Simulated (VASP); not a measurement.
# TaS2 in VASP: single point with PBE

Aim: the single point of TaS2 with PBE.

Everything below comes from runs of VASP 6.6.1. Logs are shortened: lines on timing, memory, paths and dates and some standing lists are left out, and cuts for length are marked.

### Step 1. The cell of the first run

The cell holds a slab with vacuum, 3 atoms: a = 3.290 Å, b = 3.290 Å, c = 25.900 Å, α = 90.00°, β = 90.00°, γ = 120.00°.

### Step 2. Single point, PBE

Input file INCAR:

```
SYSTEM = TaS2
  ALGO = Normal
  DIPOL = 0.5 0.5 0.361
  EDIFF = 1E-6
  ENCUT = 400
  GGA = PE
  GGA_COMPAT = .FALSE.
  IDIPOL = 3
  ISIF = 2
  ISMEAR = 0
  LASPH = .TRUE.
  LCHARG = .FALSE.
  LDIPOL = .TRUE.
  LREAL = .FALSE.
  LWAVE = .FALSE.
  NBANDS = 18
  NELM = 120
  NELMDL = -8
  PREC = Accurate
  SIGMA = 0.04
```

Input file KPOINTS:

```
k-points
0
G
  12 12 1
  0 0 0
```

Input file POSCAR:

```
TaS2
1.0
    3.2901700926      0.0000000000      0.0000000000
   -1.6450850463      2.8493708830      0.0000000000
    0.0000000000      0.0000000000     25.9000000000
S Ta
2 1
Direct
    0.6666666667      0.3333333333      0.2999020870
    0.6666666667      0.3333333333      0.4213246227
    0.3333333333      0.6666666667      0.3606518301
```

Potentials or basis: VASP PAW PBE potentials, release 64 (S, Ta_pv).

Launch:

```bash
> cat potpaw_PBE.64/S/POTCAR potpaw_PBE.64/Ta_pv/POTCAR > POTCAR
> mpirun -np 1 vasp_std > vasp.out
```

OUTCAR:

```text
SYSTEM = TaS2
   EDIFF = 1E-6
   ENCUT = 400
   GGA = PE
   ISIF = 2
   ISMEAR = 0
   LASPH = .TRUE.
   LREAL = .FALSE.
   NELM = 120
   NELMDL = -8
   PREC = Accurate

 ion  position               nearest neighbor table
   1  0.667  0.333  0.300-   3 2.47   3 2.47   3 2.47
   2  0.667  0.333  0.421-   3 2.47   3 2.47   3 2.47
   3  0.333  0.667  0.361-   2 2.47   2 2.47   2 2.47   1 2.47   1 2.47   1 2.47

  LATTYP: Found a hexagonal cell.
 ALAT       =     3.2901700926
 C/A-ratio  =     7.8719334475

  Lattice vectors:

 A1 = (   3.2901700926,   0.0000000000,   0.0000000000)
 A2 = (  -1.6450850463,   2.8493708830,   0.0000000000)
 A3 = (   0.0000000000,   0.0000000000,  25.9000000000)

Analysis of symmetry for initial positions (statically):
=====================================================================
 Subroutine PRICEL returns:
 Original cell was already a primitive cell.

 Routine SETGRP: Setting up the symmetry group for a
 hexagonal supercell.

 Subroutine GETGRP returns: Found  6 space group operations
 (whereof  6 operations were pure point group operations)
 out of a pool of 24 trial point group operations.

The static configuration has the point symmetry C_3v.

Analysis of symmetry for dynamics (positions and initial velocities):
=====================================================================
 Subroutine PRICEL returns:
 Original cell was already a primitive cell.

 Routine SETGRP: Setting up the symmetry group for a
 hexagonal supercell.

 Subroutine GETGRP returns: Found  6 space group operations
 (whereof  6 operations were pure point group operations)
 out of a pool of 24 trial point group operations.

The dynamic configuration has the point symmetry C_3v.

 Subroutine INISYM returns: Found  6 space group operations
 (whereof  6 operations are pure point group operations),
 and found     1 'primitive' translations

----------------------------------------------------------------------------------------

                                     Primitive cell

  volume of cell :     242.8103

  direct lattice vectors                    reciprocal lattice vectors
     3.290170093  0.000000000  0.000000000     0.303935654  0.175477332  0.000000000
    -1.645085046  2.849370883  0.000000000     0.000000000  0.350954664  0.000000000
     0.000000000  0.000000000 25.900000000     0.000000000  0.000000000  0.038610039

  length of vectors
     3.290170093  3.290170093 25.900000000     0.350954664  0.350954664  0.038610039

  position of ions in fractional coordinates (direct lattice)
     0.666666667  0.333333333  0.299902087
     0.666666667  0.333333333  0.421324623
     0.333333333  0.666666667  0.360651830

  ion indices of the primitive-cell ions
   primitive index   ion index
                 1           1
                 2           2
                 3           3

----------------------------------------------------------------------------------------

 KPOINTS: k-points

Automatic generation of k-mesh.
 Grid dimensions read from file:
 generate k-points for:   12   12    1

 Generating k-lattice:

  Cartesian coordinates                     Fractional coordinates (reciprocal lattice)
     0.025327971  0.014623111  0.000000000     0.083333333  0.000000000  0.000000000
     0.000000000  0.029246222  0.000000000     0.000000000  0.083333333  0.000000000
     0.000000000  0.000000000  0.038610039     0.000000000  0.000000000  1.000000000

  Length of vectors
     0.029246222  0.029246222  0.038610039

  Shift w.r.t. Gamma in fractional coordinates (k-lattice)
     0.000000000  0.000000000  0.000000000

 Subroutine IBZKPT returns following result:
 ===========================================

 Found     19 irreducible k-points:

 Following reciprocal coordinates:
            Coordinates               Weight
  0.000000  0.000000  0.000000      1.000000
  0.083333  0.000000  0.000000      6.000000
  0.166667  0.000000  0.000000      6.000000
  0.250000  0.000000  0.000000      6.000000
  0.333333 -0.000000  0.000000      6.000000
  0.416667  0.000000  0.000000      6.000000
[... 11 lines left out ...]
  0.333333  0.250000  0.000000     12.000000
  0.333333  0.333333  0.000000      2.000000
   k-points           NKPTS =     19   k-points in BZ     NKDIM =     19   number of bands    NBANDS=     18
   number of dos      NEDOS =    301   number of ions     NIONS =      3
   total plane-waves  NPLWV = 103680
   dimension x,y,z NGX =    24 NGY =   24 NGZ =  180
   dimension x,y,z NGXF=    48 NGYF=   48 NGZF=  360
   ions per type =               2   1
   NGX,Y,Z   is equivalent  to a cutoff of  12.13, 12.13, 11.55 a.u.
   NGXF,Y,Z  is equivalent  to a cutoff of  24.25, 24.25, 23.11 a.u.
 SYSTEM =  TaS2
   PREC   = accura    normal or accurate (medium, high low for compatibility)
   ISTART =      0    job   : 0-new  1-cont  2-samecut
   ICHARG =      2    charge: 1-file 2-atom 10-const
   ISPIN  =      1    spin polarized calculation?
   LNONCOLLINEAR =      F non collinear calculations
   LSORBIT =      F    spin-orbit coupling
   LASPH  =      T    aspherical Exc in radial PAW
   ENCUT  =  400.0 eV  29.40 Ry    5.42 a.u.   5.37  5.37 42.24*2*pi/ulx,y,z
   NELM   =    120;   NELMIN=  2; NELMDL= -8     # of ELM steps
   EDIFF  = 0.1E-05   stopping-criterion for ELM
   LREAL  =      F    real-space projection
   EDIFFG = 0.1E-04   stopping-criterion for IOM
   NSW    =      0    number of steps for IOM
   IBRION =     -1    ionic relax: 0-MD 1-quasi-New 2-CG
   NFREE  =      0    steps in history (QN), initial steepest desc. (CG)
   ISIF   =      2    stress and relaxation
   ISYM   =      2    0-nonsym 1-usesym 2-fastsym
   POTIM  = 0.5000    time-step for ionic-motion
   TEBEG  =    0.0;   TEEND  =   0.0 temperature during run
   PSTRESS=    0.0 pullay stress
   NELECT =      23.0000    total number of electrons
   NUPDOWN=      -1.0000    fix difference up-down
   EMIN   =  10.00;   EMAX   =-10.00  energy-range for DOS
   EFERMI =   0.00;   METHOD = LEGACY
   ISMEAR =     0;   SIGMA  =   0.04  broadening in eV -4-tet -1-fermi 0-gaus
   EFERMI_NEDOS =   21; number of points for ismear=-14 and -15
   IALGO  =     38    algorithm
   IMIX   =      4    mixing-type and parameters
     AMIX     =   0.40;   BMIX     =  1.00
     AMIX_MAG =   1.60;   BMIX_MAG =  1.00
  volume/ion in A,a.u.               =      80.94       546.19
  Fermi-wavevector in a.u.,A,eV,Ry     =   0.746268  1.410243  7.577310  0.556917
  Thomas-Fermi vector in A             =   1.842050
   LORBIT       =      0    0 simple, 1 ext, 2 COOP (PROOUT), +10 PAW based schemes
   GGA     = PE    functional components
   LHFCALC =     F    Hartree Fock is set to
   AEXX    =    0.0000 exact exchange contribution
   IVDW    =     0    specifies the selected vdW correction
   LEPSILON=     F    determine dielectric tensor
   LRPA    =     F    only Hartree local field effects (RPA)
 non-spin polarized calculation
 Gauss-broadening in eV      SIGMA  =   0.04
  energy-cutoff  :      400.00
  volume of cell :      242.81
 maximum number of plane-waves:      4477
 NGX is ok and might be reduce to    24
   NGX = 11   NGY = 11   NGZ = 85

 number of electron      22.9999994 magnetization

 dipolmoment           0.000000      0.000000     -0.000239 electrons x Angstroem

 Free energy of the ion-electron system (eV)
  ---------------------------------------------------
  ext. energy  EPLUGINS =         0.00000000
  ---------------------------------------------------
  free energy    TOTEN  =       -23.19430196 eV

  energy without entropy =      -23.19307995  energy(sigma->0) =      -23.19369095

 E-fermi :  -3.3695     XC(G=0):  -2.8837

 val. band max:       -3.3724178257   @ k =   0.2500   0.0000   0.0000
 cond. band min:      -3.2926615667   @ k =   0.3333   0.1667   0.0000
 fundamental gap:      0.0797562589
 Fermi energy:        -3.3694858649

 k-point     1 :       0.0000    0.0000    0.0000
  band No.  band energies     occupation
      1     -37.8214      2.00000
      2     -37.6860      2.00000
      3     -37.6860      2.00000
      4     -17.4620      2.00000
      5     -15.8976      2.00000
      6      -9.0449      2.00000
[... 10 lines left out ...]
     17       1.4745      0.00000
     18       2.2204      0.00000

 k-point     2 :       0.0833    0.0000    0.0000
  band No.  band energies     occupation
      1     -37.8170      2.00000
      2     -37.7095      2.00000
      3     -37.6914      2.00000
      4     -17.3592      2.00000
      5     -15.8656      2.00000
      6      -8.9194      2.00000
[... 10 lines left out ...]
     17       1.9011      0.00000
     18       2.3527      0.00000

 k-point     3 :       0.1667    0.0000    0.0000
  band No.  band energies     occupation
      1     -37.8049      2.00000
      2     -37.7731      2.00000
      3     -37.7060      2.00000
      4     -17.0680      2.00000
      5     -15.7754      2.00000
      6      -8.5787      2.00000
[... 10 lines left out ...]
     17       2.5641      0.00000
     18       2.7294      0.00000

 k-point     4 :       0.2500    0.0000    0.0000
  band No.  band energies     occupation
      1     -37.8586      2.00000
      2     -37.7883      2.00000
      3     -37.7258      2.00000
      4     -16.6411      2.00000
      5     -15.6441      2.00000
      6      -8.2181      2.00000
[... 270 lines left out ...]
      4     -15.6483      2.00000
      5     -15.3255      2.00000
      6      -8.4212      2.00000
[... 10 lines left out ...]
     17       3.8401      0.00000
     18       4.7911      0.00000

 k-point    18 :       0.3333    0.2500    0.0000
  band No.  band energies     occupation
      1     -37.9674      2.00000
      2     -37.8637      2.00000
      3     -37.7490      2.00000
      4     -15.4399      2.00000
      5     -15.2545      2.00000
      6      -8.3816      2.00000
[... 10 lines left out ...]
     17       3.4151      0.00000
     18       4.6412      0.00000

 k-point    19 :       0.3333    0.3333    0.0000
  band No.  band energies     occupation
      1     -37.9419      2.00000
      2     -37.9034      2.00000
      3     -37.7468      2.00000
      4     -15.3643      2.00000
      5     -15.2245      2.00000
      6      -8.3926      2.00000
[... 10 lines left out ...]
     17       3.7236      0.00000
     18       4.0216      0.00000

------------------------ aborting loop because EDIFF is reached ----------------------------------------

 vacuum level on the upper side and lower side of the slab       (xc-potential included)        -0.009        -0.004

  FORCE on cell =-STRESS in cart. coord.  units (eV):
  Direction    XX          YY          ZZ          XY          YZ          ZX
  --------------------------------------------------------------------------------------
  -------------------------------------------------------------------------------------
  Total        1.5787953      1.5787953      0.3961955      0.0000000      0.0000000      0.0000000
  in kB       10.4176395     10.4176395      2.6142857      0.0000000      0.0000000      0.0000000
  external PRESSURE =       7.8165215 kB  Pullay stress =       0.0000000 kB

 VOLUME and BASIS-vectors are now :
 -----------------------------------------------------------------------------
  energy-cutoff  :      400.00
  volume of cell :      242.81
      direct lattice vectors                 reciprocal lattice vectors
     3.290170093  0.000000000  0.000000000     0.303935654  0.175477332  0.000000000
    -1.645085046  2.849370883  0.000000000     0.000000000  0.350954664  0.000000000
     0.000000000  0.000000000 25.900000000     0.000000000  0.000000000  0.038610039

 POSITION                                       TOTAL-FORCE (eV/Angst)
 -----------------------------------------------------------------------------------
      1.64509      0.94979      7.76746        -0.000000      0.000000     -0.121910
      1.64509      0.94979     10.91231         0.000000     -0.000000      0.145902
     -0.00000      1.89958      9.34088         0.000000     -0.000000     -0.023992
 -----------------------------------------------------------------------------------
    total drift:                               -0.000000     -0.000000     -0.000217

  FREE ENERGIE OF THE ION-ELECTRON SYSTEM (eV)
  ---------------------------------------------------
  free  energy   TOTEN  =       -23.1943019618 eV

  energy  without entropy=      -23.1930799470  energy(sigma->0) =      -23.19369095

 vacuum level on the upper side and lower side of the slab         2.507         2.511
```

Wall time 2 min (1 thread of Intel Xeon (Emerald Rapids), shared host); peak memory 0.32 GiB.

Results:

- Free energy: -23.1943 eV
- Largest force: 0.146 eV/Å
- Band gap on the k mesh: zero (an odd number of electrons rules out a gap without spin polarisation)

Forces on the atoms (eV/Å):
```
S    0.000  0.000 -0.122
S    0.000  0.000  0.146
Ta   0.000  0.000 -0.024
```

Levels at points of the mesh, in eV from the Fermi level:
```csv
k point,band 9,band 10,band 11,band 12,band 13,band 14
"(0.00, 0.00, 0.00)",-1.63,-1.18,-1.18,0.95,3.39,3.39
"(0.50, 0.00, 0.00)",-2.86,-1.63,-1.13,-0.27,3.83,4.20
```

Caveat: spin-orbit coupling is left out, which moves the levels of the heavy elements; an odd number of electrons without spin polarisation forces a metal; a magnetic or distorted state may lie lower.

The gap in the log of VASP goes by the Fermi energy; the results here count the filled bands.